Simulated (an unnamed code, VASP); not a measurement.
One calculation of Te, two programs

```
Te
1.0
    -1.88240    1.88240    1.88240
     1.88240   -1.88240    1.88240
     1.88240    1.88240   -1.88240
Te
1
Cartesian
  0.0000 0.0000 0.0000
```

Alike in both runs: functional LDA; k mesh 15 × 15 × 15; occupations fermi-dirac, width 0.1 eV; no spin polarisation.

The unnamed code relaxed the structure, and its values are those at the end. VASP's run is a single point on that final structure, the one shown.

```csv
,VASP,unnamed code
version,VASP 6.6.1,unnamed code
potentials or method,"VASP PAW LDA potentials, release 64 (Te)","PAW with the unnamed code's default frozen-core files, scalar-relativistic"
plane-wave cutoff (eV),520,420
valence electrons in the cell,6,16
```

|  | VASP | unnamed code | unnamed code less VASP |
| --- | --- | --- | --- |
| pressure (GPa) | 0.0 | 0.0 | -0.02 |

LDA's correlation is that of Perdew and Zunger in VASP and of Perdew and Wang (1992) in the unnamed code. VASP's potentials hold 6 valence electrons a cell and the unnamed code's 16, so a difference there can come from the potentials and not from the codes.

Neither program's run includes spin-orbit coupling.

Cost of the runs:

- unnamed code: 11 s of wall time on 1 thread of an Arm Neoverse V1, started by `dft run input.yaml --threads 1 --pin off --max-ram 2048MiB --backend cpu --events-out ev --progress --plain --runs-dir out`.

Each time is that of a single run on a host shared with other jobs, which can slow it. The unnamed code's time covers its whole relaxation, of 5 steps. The unnamed code was a development build.
